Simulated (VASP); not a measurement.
# MnO (P6_3mc) in VASP: settings compared, part 2 of 2

VASP 6.6.1. Earlier steps stand in the parts before.

**3. Single point, r2SCAN**

POSCAR reads:

```
MnO
1.0
    3.3717000000      0.0000000000      0.0000000000
   -1.6858500000      2.9199778500      0.0000000000
    0.0000000000      0.0000000000      5.3855000000
Mn O
2 2
Direct
    0.3333333300      0.6666666700      0.0109600000
    0.6666666700      0.3333333300      0.5109600000
    0.3333333300      0.6666666700      0.3754700000
    0.6666666700      0.3333333300      0.8754700000
```

INCAR.step1 reads:

```
  ALGO = Normal
  EDIFF = 1E-4
  ENCUT = 520
  GGA = PE
  ISMEAR = -1
  LASPH = True
  LCHARG = False
  LREAL = False
  LWAVE = True
  NBANDS = 27
  NELM = 80
  PREC = Accurate
  SIGMA = 0.05
```

INCAR.step2 reads:

```
  ALGO = Normal
  EDIFF = 1E-6
  ENCUT = 520
  ISIF = 2
  ISMEAR = -1
  ISTART = 1
  LASPH = True
  LCHARG = False
  LMIXTAU = True
  LREAL = False
  LWAVE = False
  METAGGA = R2SCAN
  NBANDS = 27
  NELM = 80
  PREC = Accurate
  SIGMA = 0.05
```

KPOINTS reads:

```
k-points
0
Gamma
  9 9 5
```

Potentials or basis: VASP PAW PBE potentials, release 64 (Mn_pv, O).

Started as:

```
> cat potpaw_PBE.64/Mn_pv/POTCAR potpaw_PBE.64/O/POTCAR > POTCAR
> cp INCAR.step1 INCAR
> mpirun -np 1 vasp_std > vasp.out
> cp INCAR.step2 INCAR
> mpirun -np 1 vasp_std > vasp.out
```

OUTCAR:

```text
EDIFF = 1E-6
   ENCUT = 520
   ISIF = 2
   ISMEAR = -1
   ISTART = 1
   LASPH = True
   LREAL = False
   METAGGA = R2SCAN
   NELM = 80
   PREC = Accurate

 ion  position               nearest neighbor table
   1  0.333  0.667  0.011-   3 1.96   4 2.08   4 2.08   4 2.08
   2  0.667  0.333  0.511-   4 1.96   3 2.08   3 2.08   3 2.08
   3  0.333  0.667  0.375-   1 1.96   2 2.08   2 2.08   2 2.08
   4  0.667  0.333  0.875-   2 1.96   1 2.08   1 2.08   1 2.08

  LATTYP: Found a hexagonal cell.
 ALAT       =     3.3717000000
 C/A-ratio  =     1.5972654744

  Lattice vectors:

 A1 = (   3.3717000000,   0.0000000000,   0.0000000000)
 A2 = (  -1.6858500000,   2.9199778500,   0.0000000000)
 A3 = (   0.0000000000,   0.0000000000,   5.3855000000)

Analysis of symmetry for initial positions (statically):
=====================================================================
 Subroutine PRICEL returns:
 Original cell was already a primitive cell.

 Routine SETGRP: Setting up the symmetry group for a
 hexagonal supercell.

 Subroutine GETGRP returns: Found 12 space group operations
 (whereof  6 operations were pure point group operations)
 out of a pool of 24 trial point group operations.

The static configuration has the point symmetry C_3v.
 The point group associated with its full space group is C_6v.

Analysis of symmetry for dynamics (positions and initial velocities):
=====================================================================
 Subroutine PRICEL returns:
 Original cell was already a primitive cell.

 Routine SETGRP: Setting up the symmetry group for a
 hexagonal supercell.

 Subroutine GETGRP returns: Found 12 space group operations
 (whereof  6 operations were pure point group operations)
 out of a pool of 24 trial point group operations.

The dynamic configuration has the point symmetry C_3v.
 The point group associated with its full space group is C_6v.

 Subroutine INISYM returns: Found 12 space group operations
 (whereof  6 operations are pure point group operations),
 and found     1 'primitive' translations

----------------------------------------------------------------------------------------

                                     Primitive cell

  volume of cell :      53.0218

  direct lattice vectors                    reciprocal lattice vectors
     3.371700000  0.000000000  0.000000000     0.296586292  0.171234176  0.000000000
    -1.685850000  2.919977850  0.000000000     0.000000000  0.342468351  0.000000000
     0.000000000  0.000000000  5.385500000     0.000000000  0.000000000  0.185683781

  length of vectors
     3.371700000  3.371699997  5.385500000     0.342468351  0.342468351  0.185683781

  position of ions in fractional coordinates (direct lattice)
     0.333333330  0.666666670  0.010960000
     0.666666670  0.333333330  0.510960000
     0.333333330  0.666666670  0.375470000
     0.666666670  0.333333330  0.875470000

  ion indices of the primitive-cell ions
   primitive index   ion index
                 1           1
                 2           2
                 3           3
                 4           4

----------------------------------------------------------------------------------------

 KPOINTS: k-points

Automatic generation of k-mesh.
 Grid dimensions read from file:
 generate k-points for:    9    9    5

 Generating k-lattice:

  Cartesian coordinates                     Fractional coordinates (reciprocal lattice)
     0.032954032  0.019026020  0.000000000     0.111111111 -0.000000000  0.000000000
     0.000000000  0.038052039  0.000000000     0.000000000  0.111111111  0.000000000
     0.000000000  0.000000000  0.037136756     0.000000000  0.000000000  0.200000000

  Length of vectors
     0.038052039  0.038052039  0.037136756

  Shift w.r.t. Gamma in fractional coordinates (k-lattice)
     0.000000000  0.000000000  0.000000000

 Subroutine IBZKPT returns following result:
 ===========================================

 Found     36 irreducible k-points:

 Following reciprocal coordinates:
            Coordinates               Weight
  0.000000  0.000000  0.000000      1.000000
  0.111111 -0.000000  0.000000      6.000000
  0.222222 -0.000000  0.000000      6.000000
  0.333333 -0.000000  0.000000      6.000000
  0.444444 -0.000000  0.000000      6.000000
  0.111111  0.111111  0.000000      6.000000
[... 16 lines left out ...]
  0.333333  0.222222  0.200000     24.000000
  0.333333  0.333333  0.200000      4.000000
 [... further k-points ...]
   k-points           NKPTS =     36   k-points in BZ     NKDIM =     36   number of bands    NBANDS=     27
   number of dos      NEDOS =    301   number of ions     NIONS =      4
   total plane-waves  NPLWV =  31360
   dimension x,y,z NGX =    28 NGY =   28 NGZ =   40
   dimension x,y,z NGXF=    56 NGYF=   56 NGZF=   80
   ions per type =               2   2
   NGX,Y,Z   is equivalent  to a cutoff of  13.81, 13.81, 12.35 a.u.
   NGXF,Y,Z  is equivalent  to a cutoff of  27.61, 27.61, 24.70 a.u.
 SYSTEM =  unknown system
   PREC   = accura    normal or accurate (medium, high low for compatibility)
   ISTART =      1    job   : 0-new  1-cont  2-samecut
   ICHARG =      0    charge: 1-file 2-atom 10-const
   ISPIN  =      1    spin polarized calculation?
   LNONCOLLINEAR =      F non collinear calculations
   LSORBIT =      F    spin-orbit coupling
   LASPH  =      T    aspherical Exc in radial PAW
   ENCUT  =  520.0 eV  38.22 Ry    6.18 a.u.   6.27  6.27 10.01*2*pi/ulx,y,z
   NELM   =     80;   NELMIN=  2; NELMDL=  0     # of ELM steps
   EDIFF  = 0.1E-05   stopping-criterion for ELM
   LREAL  =      F    real-space projection
   EDIFFG = 0.1E-04   stopping-criterion for IOM
   NSW    =      0    number of steps for IOM
   IBRION =     -1    ionic relax: 0-MD 1-quasi-New 2-CG
   NFREE  =      0    steps in history (QN), initial steepest desc. (CG)
   ISIF   =      2    stress and relaxation
   ISYM   =      2    0-nonsym 1-usesym 2-fastsym
   POTIM  = 0.5000    time-step for ionic-motion
   TEBEG  =    0.0;   TEEND  =   0.0 temperature during run
   PSTRESS=    0.0 pullay stress
   NELECT =      38.0000    total number of electrons
   NUPDOWN=      -1.0000    fix difference up-down
   EMIN   =  10.00;   EMAX   =-10.00  energy-range for DOS
   EFERMI =   0.00;   METHOD = LEGACY
   ISMEAR =    -1;   SIGMA  =   0.05  broadening in eV -4-tet -1-fermi 0-gaus
   EFERMI_NEDOS =   21; number of points for ismear=-14 and -15
   IALGO  =     38    algorithm
   IMIX   =      4    mixing-type and parameters
     AMIX     =   0.40;   BMIX     =  1.00
     AMIX_MAG =   1.60;   BMIX_MAG =  1.00
  volume/ion in A,a.u.               =      13.26        89.45
  Fermi-wavevector in a.u.,A,eV,Ry     =   1.465046  2.768535 29.202988  2.146359
  Thomas-Fermi vector in A             =   2.580949
   LORBIT       =      0    0 simple, 1 ext, 2 COOP (PROOUT), +10 PAW based schemes
   METAGGA = R2SCAN    functional components
   LHFCALC =     F    Hartree Fock is set to
   AEXX    =    0.0000 exact exchange contribution
   IVDW    =     0    specifies the selected vdW correction
   LEPSILON=     F    determine dielectric tensor
   LRPA    =     F    only Hartree local field effects (RPA)
 non-spin polarized calculation
  energy-cutoff  :      520.00
  volume of cell :       53.02
 maximum number of plane-waves:      1442
 NGX is ok and might be reduce to    28
   NGX = 13   NGY = 13   NGZ = 21

 number of electron      37.9999996 magnetization

 Free energy of the ion-electron system (eV)
  ---------------------------------------------------
  ext. energy  EPLUGINS =         0.00000000
  ---------------------------------------------------
  free energy    TOTEN  =       -42.59434505 eV

  energy without entropy =      -42.55063857  energy(sigma->0) =      -42.57249181

 E-fermi :   5.1354     XC(G=0): -11.3706

 val. band max:        5.0922121093   @ k =   0.2222   0.1111   0.0000
 cond. band min:       5.1706276664   @ k =   0.3333  -0.0000   0.4000
 fundamental gap:      0.0784155571
 Fermi energy:         5.1354215632

 k-point     1 :       0.0000    0.0000    0.0000
  band No.  band energies     occupation
      1     -44.7331      2.00000
      2     -44.6903      2.00000
      3     -44.5715      2.00000
      4     -44.5714      2.00000
      5     -44.5647      2.00000
      6     -44.5647      2.00000
[... 709 lines left out ...]
     26      12.5972      0.00000
     27      12.5980      0.00000

 [... further k-points ...]

------------------------ aborting loop because EDIFF is reached ----------------------------------------

  FORCE on cell =-STRESS in cart. coord.  units (eV):
  Direction    XX          YY          ZZ          XY          YZ          ZX
  --------------------------------------------------------------------------------------
  -------------------------------------------------------------------------------------
  Total      -11.2676628    -11.2676628     -8.3443166      0.0000000      0.0000000      0.0000000
  in kB     -340.4786707   -340.4786698   -252.1429564      0.0000000      0.0000000      0.0000000
  external PRESSURE =    -311.0334323 kB  Pullay stress =       0.0000000 kB

 VOLUME and BASIS-vectors are now :
 -----------------------------------------------------------------------------
  energy-cutoff  :      520.00
  volume of cell :       53.02
      direct lattice vectors                 reciprocal lattice vectors
     3.371700000  0.000000000  0.000000000     0.296586292  0.171234176  0.000000000
    -1.685850000  2.919977850  0.000000000     0.000000000  0.342468351  0.000000000
     0.000000000  0.000000000  5.385500000     0.000000000  0.000000000  0.185683781

 POSITION                                       TOTAL-FORCE (eV/Angst)
 -----------------------------------------------------------------------------------
     -0.00000      1.94665      0.05903        -0.000000      0.000000     -0.495940
      1.68585      0.97333      2.75178         0.000000     -0.000000     -0.495940
     -0.00000      1.94665      2.02209         0.000000     -0.000000      0.495940
      1.68585      0.97333      4.71484        -0.000000      0.000000      0.495940
 -----------------------------------------------------------------------------------
    total drift:                               -0.000025      0.000014      0.076200

  FREE ENERGIE OF THE ION-ELECTRON SYSTEM (eV)
  ---------------------------------------------------
  free  energy   TOTEN  =       -42.5943450530 eV

  energy  without entropy=      -42.5506385733  energy(sigma->0) =      -42.57249181
```

It took 89 s on 1 thread of Intel Xeon 6975P-C (Granite Rapids), shared host; peak memory 0.2 GiB.

Results:

```
Free energy            : -42.5943 eV
Pressure               : -31.1 GPa
Largest force          : 0.496 eV/Å
Band gap on the k mesh : zero (bands 19 and 20 overlap by 0.60 eV)
```

Forces in eV/Å, atoms in the order of the input:
```
Mn   0.000  0.000 -0.496
Mn   0.000  0.000 -0.496
O    0.000  0.000  0.496
O    0.000  0.000  0.496
```

Caveat: the stress differs along the axes, from -34 to -25 GPa; the PAW data sets were made with another functional, which shifts forces and pressure a little; the run has no spin polarisation; semilocal functionals often make such compounds metallic where correlation or magnetic order opens a gap, which also shifts bond lengths.

**4. Single point, PBE+U**

INCAR reads:

```
PREC     = Accurate       # precision mode
ENCUT    = 520            # plane-wave cutoff, eV
EDIFF    = 1E-6           # SCF threshold, eV
ISMEAR   = -1             # smearing method
SIGMA    = 0.05           # smearing width, eV
LREAL    = F              # projectors in reciprocal space
LASPH    = T              # aspherical terms in the spheres
NELM     = 150            # most SCF steps
ALGO     = Normal         # electronic algorithm
ISIF     = 2              # what is computed and relaxed
LWAVE    = F              # write WAVECAR
LCHARG   = F              # write CHGCAR
LMAXMIX  = 4              # l up to which the mixer works
LDAU     = T              # DFT+U
LDAUTYPE = 2            
LDAUL    = 2 -1           # shell
LDAUU    = 4 0            # U, eV
LDAUJ    = 0 0          
LDAUPRINT= 1            
GGA      = PE             # functional
NBANDS   = 27             # bands
```

KPOINTS reads:

```
Automatic mesh
0
Gamma
  9 9 5
```

POSCAR is that of step 3.

Started as:

```
> cat potpaw_PBE.64/Mn_pv/POTCAR potpaw_PBE.64/O/POTCAR > POTCAR
> mpirun -np 1 vasp_std > vasp.out
```

Wall time 32 s (1 thread of Intel Xeon 6975P-C (Granite Rapids), shared host); peak memory 0.19 GiB.

Results (log left out):

```
Free energy            : -22.4697 eV
Pressure               : -19.3 GPa
Largest force          : 0.984 eV/Å
Band gap on the k mesh : zero (bands 19 and 20 overlap by 0.84 eV)
```

Forces on the atoms (eV/Å):
```
Mn   0.000  0.000 -0.984
Mn   0.000  0.000 -0.984
O    0.000  0.000  0.984
O    0.000  0.000  0.984
```

Stress tensor (GPa, compression positive):
```
-24.10   0.00   0.00
  0.00 -24.10   0.00
  0.00   0.00  -9.67
```

Levels at points of the mesh, in eV from the Fermi level:
```csv
k point,band 17,band 18,band 19,band 20,band 21,band 22
"(0.00, 0.00, 0.00)",-1.85,-1.85,-0.59,0.11,1.11,1.11
```

Eigenvalues of the final occupation matrices:
| site | spin | trace | eigenvalues |
| --- | --- | --- | --- |
| site 1 d | 1 | 2.54 | 0.19 0.26 0.26 0.91 0.91 |
| site 1 d | 2 | 2.54 | 0.19 0.26 0.26 0.91 0.91 |
| site 2 d | 1 | 2.54 | 0.19 0.26 0.26 0.91 0.91 |
| site 2 d | 2 | 2.54 | 0.19 0.26 0.26 0.91 0.91 |

Caveat: the stress differs along the axes, from -24 to -10 GPa; the run has no spin polarisation; U without spin polarisation on a metal has little footing. Spin polarisation is off, so any magnetic state and its effect on volume and gap are missing.

**5. Single point, PBE, collinear spin, ferromagnetic start**

INCAR reads:

```
SYSTEM = MnO
PREC = Accurate
ENCUT = 520
EDIFF = 1E-7
ISMEAR = -1
SIGMA = 0.05
LREAL = .FALSE.
LASPH = .TRUE.
NELM = 150
ALGO = Normal
ISIF = 2
LWAVE = .FALSE.
LCHARG = .FALSE.
ISPIN = 2
MAGMOM = 4.5 4.5 0 0
LORBIT = 11
LMAXMIX = 4
GGA = PE
NBANDS = 31
```

KPOINTS reads:

```
regular mesh
0
G
  9 9 5
  0 0 0
```

POSCAR is that of step 4.

Started as:

```
> cat potpaw_PBE.64/Mn_pv/POTCAR potpaw_PBE.64/O/POTCAR > POTCAR
> mpirun -np 1 vasp_std > vasp.out
```

Wall time 60 s (1 thread of Intel Xeon 6975P-C (Granite Rapids), shared host); peak memory 0.24 GiB.

It converged, with:

* Free energy: -32.7769 eV
* Pressure: 6.5 GPa
* Largest force: 0.663 eV/Å
* Band gap on the k mesh: zero (filled and empty bands overlap)
* Net moment: 9.99 μB per cell
* Site moments: Mn +4.41; O +0.20 μB
* Valence electrons inside the program's atomic spheres: Mn 11.43; O 5.02

Forces in eV/Å, atoms in the order of the input:
```
Mn   0.000  0.000 -0.663
Mn   0.000  0.000 -0.663
O    0.000  0.000  0.663
O    0.000  0.000  0.663
```

Stress tensor (GPa, compression positive):
```
 3.75  0.00  0.00
 0.00  3.75  0.00
 0.00  0.00 12.07
```

Levels at points of the mesh, in eV from the Fermi level:
Spin up:
```csv
k point,band 20,band 21,band 22,band 23,band 24,band 25,band 26,band 27,band 28,band 29
"(0.00, 0.00, 0.00)",-1.50,-1.09,-1.09,-0.02,-0.02,0.05,3.72,5.58,11.55,11.55
```
Spin down:
```csv
k point,band 12,band 13,band 14,band 15,band 16,band 17
"(0.00, 0.00, 0.00)",-4.95,-4.74,-4.74,-0.09,0.94,0.94
```

Caveat: the stress differs along the axes, from 4 to 12 GPa; semilocal functionals often make such compounds metallic where correlation or magnetic order opens a gap, which also shifts bond lengths; the run started ferromagnetic, and an antiferromagnetic order may lie lower in energy.

**6. Overview**

| level | spin | U | gap on the mesh (eV) | pressure (GPa) | largest force (eV/Å) |
| --- | --- | --- | --- | --- | --- |
| PBE | off | - | none | -28.7 | 0.33 |
| r2SCAN | off | - | none | -31.1 | 0.50 |
| PBE+U | off | Mn d U = 4.0 eV | none | -19.3 | 0.98 |
| PBE | collinear, ferromagnetic start | - | none | 6.5 | 0.66 |

Alike in all rows: task single point; potentials or basis VASP PAW PBE potentials, release 64 (Mn_pv, O); cell as given; k mesh 9 × 9 × 5; cutoff (eV) 520; smearing fermi-dirac 0.05 eV.

The pressure there spans -31.1 GPa (r2SCAN) to 6.5 GPa (PBE); a positive pressure means that this level wants a larger cell, a negative one a smaller.

Caveats: semilocal functionals often make such compounds metallic where correlation or magnetic order opens a gap, which also shifts bond lengths (at least some runs); the stress differs along the axes, from -31 to -24 GPa (at least some runs); the stress differs along the axes, from -34 to -25 GPa (at least some runs); the PAW data sets were made with another functional, which shifts forces and pressure a little (at least some runs); the stress differs along the axes, from -24 to -10 GPa (at least some runs); U without spin polarisation on a metal has little footing (at least some runs); the stress differs along the axes, from 4 to 12 GPa (at least some runs).

Total energies depend on the potentials used, so only differences within one code and one set of settings carry meaning.

The gap in the log of VASP goes by the Fermi energy; the results here count the filled bands.